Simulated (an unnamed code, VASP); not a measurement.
**C in VASP and in the unnamed code**

The input INCAR:

```
PREC     = Accurate       # precision mode
ENCUT    = 1000           # plane-wave cutoff, eV
EDIFF    = 1E-6           # SCF threshold, eV
ISMEAR   = 0              # smearing method
SIGMA    = 0.05           # smearing width, eV
LREAL    = Auto         
LASPH    = T              # aspherical terms in the spheres
NELM     = 120            # most SCF steps
ALGO     = Normal         # electronic algorithm
ISIF     = 2              # what is computed and relaxed
LWAVE    = F              # write WAVECAR
LCHARG   = T              # write CHGCAR
GGA      = PS             # functional
LELF     = T              # ELF
LVHAR    = T            
NBANDS   = 43             # bands
GGA_COMPAT= F
```

Contents of KPOINTS:

```
regular mesh
0
Gamma
  6 6 6
```

Contents of POSCAR:

```
C
1.0
    0.0000000000      3.5537981836     -3.5537981836
   -3.5537981836      0.0000000000     -3.5537981836
   -3.5537981836      3.5537981836      0.0000000000
C
15
Direct
    0.2500000000      0.7500000000      0.2500000000
    0.7500000000      0.2500000000      0.2500000000
    0.2500000000      0.2500000000      0.2500000000
    0.7500000000      0.7500000000      0.7500000000
    0.2500000000      0.7500000000      0.7500000000
    0.7500000000      0.2500000000      0.7500000000
    0.2500000000      0.2500000000      0.7500000000
    0.8750000000      0.3750000000      0.3750000000
    0.3750000000      0.3750000000      0.3750000000
    0.8638534069      0.8638534069      0.3035431863
    0.3750000000      0.8750000000      0.3750000000
    0.8750000000      0.3750000000      0.8750000000
    0.3750000000      0.3750000000      0.8750000000
    0.8750000000      0.8750000000      0.8750000000
    0.3750000000      0.8750000000      0.8750000000
```

Input for the unnamed code:

```yaml
crystal:
  lattice:
    - [0.0, 3.5537981836, -3.5537981836]
    - [-3.5537981836, 0.0, -3.5537981836]
    - [-3.5537981836, 3.5537981836, 0.0]
  atoms:
    - { symbol: C, position: [0.25, 0.75, 0.25] }
    - { symbol: C, position: [0.75, 0.25, 0.25] }
    - { symbol: C, position: [0.25, 0.25, 0.25] }
    - { symbol: C, position: [0.75, 0.75, 0.75] }
    - { symbol: C, position: [0.25, 0.75, 0.75] }
    - { symbol: C, position: [0.75, 0.25, 0.75] }
    - { symbol: C, position: [0.25, 0.25, 0.75] }
    - { symbol: C, position: [0.875, 0.375, 0.375] }
    - { symbol: C, position: [0.375, 0.375, 0.375] }
    - { symbol: C, position: [0.8638534069, 0.8638534069, 0.3035431863] }
    - { symbol: C, position: [0.375, 0.875, 0.375] }
    - { symbol: C, position: [0.875, 0.375, 0.875] }
    - { symbol: C, position: [0.375, 0.375, 0.875] }
    - { symbol: C, position: [0.875, 0.875, 0.875] }
    - { symbol: C, position: [0.375, 0.875, 0.875] }
basis:
  ecutwfc: 420
kpoints:
  mp_grid: { grid: [6, 6, 6] }
hamiltonian:
  xc: pbesol
  pseudopotentials: { kind: paw, paw: { folder: soft_1 } }
scf:
  occupations: { method: gaussian, width: 0.05 }
output:
  forces: true
  stress: true
  eigenvalues: true
```

Change from the starting cell: C vacancy; atom 10 moved 0.250 of the way to it and -0.175 Å across, host rigid.

Alike in both runs: task single point; functional PBEsol; k mesh 6 × 6 × 6; occupations gaussian, width 0.05 eV; no spin polarisation.

```csv
,VASP,unnamed code
version,VASP 6.6.1,unnamed code
potentials or method,"VASP PAW PBE potentials, release 64 (C_h)","scalar-relativistic, plane waves, PAW"
plane-wave cutoff (eV),1000,420
valence electrons in the cell,60,60
```

```tsv
	VASP	unnamed code	unnamed code less VASP
gap on the k mesh at the Fermi level (eV)	none	none	-
rms of the force components (eV/Å)	1.468	1.470	+0.0019
```

VASP's potentials were made for PBE, not for PBEsol, and the unnamed code warns of the same on its side. Atom by atom the forces differ by 0.004 eV/Å (rms over components). A gap of «none» marks a metal or a gap that the smearing closes.

How long it took:

|  | VASP | unnamed code |
| --- | --- | --- |
| wall time | not given | 14 s |
| run on | 1 core | 4 threads |
| processor | Intel Xeon Platinum 8488C (Sapphire Rapids) | Arm Neoverse N1 |
| launch command | `mpirun -np 1 vasp_std > vasp.out` | `dft run input.yaml --threads 4 --pin off --max-ram 8192MiB --backend cpu --events-out ev --progress --plain --runs-dir out` |

Each time is that of a single run on a shared host, so it is rough. A run may also have computed things that aren't shown. The unnamed code was a development build. These times show the scale of the cost.
